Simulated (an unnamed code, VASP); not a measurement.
# Ta2N: VASP beside the unnamed code

Contents of INCAR:

```
PREC = Accurate
ENCUT = 520
EDIFF = 1E-6
ISMEAR = 0
SIGMA = 0.1
LREAL = F
LASPH = T
NELM = 120
ALGO = Normal
ISIF = 2
LWAVE = F
LCHARG = T
LDIPOL = T
IDIPOL = 3
DIPOL = 0.5 0.5 0.395
GGA = PE
IVDW = 12
LELF = T
LVHAR = T
LVACPOTAV = T
NBANDS = 36
GGA_COMPAT = F
NELMDL = -8
```

KPOINTS

```
Automatic mesh
0
Gamma
  12 12 1
```

Contents of POSCAR:

```
Ta2N
1.0
    3.0708588097      0.0000000000      0.0000000000
   -1.5354294049      2.6594417407      0.0000000000
    0.0000000000      0.0000000000     22.2140388663
Ta N
4 2
Direct
    0.3333333333      0.6666666667      0.3086795460
    0.6666666667      0.3333333333      0.2025745983
    0.0000000000      1.5000000000      0.5880983168
    0.3333333333      1.1666666667      0.4819933690
    0.0000000000      0.0000000000      0.2556270722
   -0.3333333333      0.8333333333      0.5350458429
```

Input for the unnamed code:

```yaml
crystal:
  lattice:
    - [3.0708588097, 0.0, 0.0]
    - [-1.5354294049, 2.6594417407, 0.0]
    - [0.0, 0.0, 22.2140388663]
  atoms:
    - { symbol: Ta, position: [0.3333333333, 0.6666666667, 0.308679546] }
    - { symbol: Ta, position: [0.6666666667, 0.3333333333, 0.2025745983] }
    - { symbol: "N", position: [0.0, 0.0, 0.2556270722] }
    - { symbol: Ta, position: [0.0, 1.5, 0.5880983168] }
    - { symbol: Ta, position: [0.3333333333, 1.1666666667, 0.481993369] }
    - { symbol: "N", position: [-0.3333333333, 0.8333333333, 0.5350458429] }
basis:
  ecutwfc: 420
kpoints:
  mp_grid: { grid: [12, 12, 1] }
hamiltonian:
  xc: pbe
  pseudopotentials: { kind: paw, paw: { folder: soft_1 } }
  dispersion: d3bj
scf:
  occupations: { method: gaussian, width: 0.1 }
output:
  forces: true
  eigenvalues: true
efield:
  axis: 3
  dipole_correction: true
  ramp_width: 0.04
```

Alike in both runs: task single point; functional PBE; dispersion D3(BJ); k mesh 12 × 12 × 1; occupations gaussian, width 0.1 eV; no spin polarisation.

|  | VASP | unnamed code |
| --- | --- | --- |
| version | VASP 6.6.1 | unnamed code |
| potentials or method | VASP PAW PBE potentials, release 64 (Ta_pv, N) | scalar-relativistic, plane waves, PAW |
| plane-wave cutoff (eV) | 520 | 420 |
| valence electrons in the cell | 54 | 62 |

```tsv
	VASP	unnamed code	unnamed code less VASP
gap on the k mesh at the Fermi level (eV)	none	none	-
rms of the force components (eV/Å)	0.473	0.456	-0.0166
work function, face that differs most (eV)	4.83	4.83	+0.001
```

A gap of «none» marks a metal or a gap that the smearing closes. VASP's potentials hold 54 valence electrons a cell and the unnamed code's 62, so a difference there can come from the potentials and not from the codes.

Spin-orbit coupling is off throughout.

Run times:

|  | VASP | unnamed code |
| --- | --- | --- |
| wall time | not given | 25 s |
| run on | 1 core | 1 thread |
| processor | Intel Xeon 8259CL | Arm Neoverse V2 |
| launch command | `mpirun -np 1 vasp_std > vasp.out` | `dft run input.yaml --threads 1 --pin off --max-ram 3072MiB --backend cpu --events-out ev --progress --plain --runs-dir out` |

Each run was timed once on a host shared with other jobs, which can slow it. A time includes anything else that the run computed. The unnamed code was a development build. These times show the scale of the cost.
